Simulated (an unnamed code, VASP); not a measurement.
## H: VASP beside the unnamed code

The input INCAR:

```
PREC = Accurate
ENCUT = 600
EDIFF = 1E-6
ISMEAR = 0
SIGMA = 0.02
LREAL = False
LASPH = True
NELM = 60
ALGO = Normal
ISIF = 3
LWAVE = False
LCHARG = False
GGA = PE
IBRION = 2
NSW = 100
EDIFFG = -0.01
```

KPOINTS

```
Automatic mesh
0
Gamma
  8 8 6
```

POSCAR

```
H
1.0
    1.9238981972     -3.2052687026      0.0000000000
    1.9238981972      3.2052687026      0.0000000000
    0.0000000000      0.0000000000      5.2069780844
H
4
Direct
    0.6721389657      0.3278610343      0.1779612665
    0.3278610343      0.6721389657      0.6779612665
    0.3278610343      0.6721389657      0.8220387335
    0.6721389657      0.3278610343      0.3220387335
```

Input for the unnamed code:

```yaml
crystal:
  lattice:
    - [1.9238981972, -3.2052687026, 0.0]
    - [1.9238981972, 3.2052687026, 0.0]
    - [0.0, 0.0, 5.2069780844]
  atoms:
    - { symbol: H, position: [0.6721389657, 0.3278610343, 0.1779612665] }
    - { symbol: H, position: [0.3278610343, 0.6721389657, 0.6779612665] }
    - { symbol: H, position: [0.3278610343, 0.6721389657, 0.8220387335] }
    - { symbol: H, position: [0.6721389657, 0.3278610343, 0.3220387335] }
basis:
  ecutwfc: 420
kpoints:
  mp_grid: { grid: [8, 8, 6] }
hamiltonian:
  xc: pbe
scf:
  occupations: { method: gaussian, width: 0.02 }
output:
  forces: true
  stress: true
  eigenvalues: true
relax:
  adjacent_minimum: "off"
  f_tol: 0.01
  max_steps: 80
  cell: { stress_tol: 0.05 }
```

Alike in both runs: task relaxation of cell and atoms; functional PBE; k mesh 8 × 8 × 6; occupations gaussian, width 0.02 eV; no spin polarisation.

|  | VASP | unnamed code |
| --- | --- | --- |
| version | VASP 6.6.1 | unnamed code |
| potentials or method | VASP PAW PBE potentials, release 64 (H) | scalar-relativistic, plane waves, PAW |
| plane-wave cutoff (eV) | 600 | 420 |
| valence electrons in the cell | 4 | 4 |

The unnamed code gave:

- gap on the k mesh at the Fermi level, each at its own relaxed structure (eV): 9.17
- relaxed volume (Å³/atom): 16.34
- relaxed length of the cell vector where the two differ most in proportion (Å): 3.768

Q: Which values does VASP return?

A: gap on the k mesh at the Fermi level, each at its own relaxed structure (eV): 9.15; relaxed volume (Å³/atom): 16.05; relaxed length of the cell vector where the two differ most in proportion (Å): 3.738.

Noted on VASP's run: the relaxation stopped at its first step, so nothing moved.

Time and hardware:

- unnamed code: 27 s of wall time on 1 thread of an Intel Xeon at 2.5 GHz (Skylake/Cascade Lake), started by `dft run input.yaml --threads 1 --pin off --max-ram 2560MiB --backend cpu --events-out ev --progress --plain --runs-dir out`.

Each time is that of a single run on a host shared with other jobs, which can slow it. The unnamed code's time covers its whole relaxation, of 6 steps. The unnamed code was a development build.
